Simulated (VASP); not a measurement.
**MnS: vibrations by perturbation theory with PBEsol**

The system is MnS.

```
Mn S
1.0
     0.00000    2.41763    2.41763
     2.41763    0.00000    2.41763
     2.41763    2.41763    0.00000
Mn S
1 1
Direct
  0.00000 0.00000 0.00000
  0.75000 0.75000 0.75000
```

```yaml
Program: VASP 6.6.1
Task: vibrations by perturbation theory
Functional: PBEsol
Potentials_or_basis: VASP PAW PBE potentials, release 64 (Mn_pv, S)
Cutoff: 520 eV
k_mesh: 16 × 16 × 16
Occupations: gaussian, width 0.2 eV
Spin: no spin polarisation
Dipole_correction: no
Further_INCAR_settings: ALGO = Normal; EDIFF = 1e-08; IBRION = 8; NSW = 1
```

* Highest phonon frequency at Γ, LO-TO splitting left out: 483 cm⁻¹

Phonon frequencies in cm⁻¹ (negative: imaginary):
| q point | frequencies |
| --- | --- |
| (0.000, 0.000, 0.000) | 0 0 0 483 483 483 |

Run time: 8 min on 1 thread of Intel(R) Xeon(R) 6975P-C (Granite Rapids), on a shared host, peak memory 0.58 GiB.

Caveat: the cell stands under pressure or tension, which shifts response properties; the run has no spin polarisation. Spin polarisation is off, so any magnetic state and its effect on volume and gap are missing.
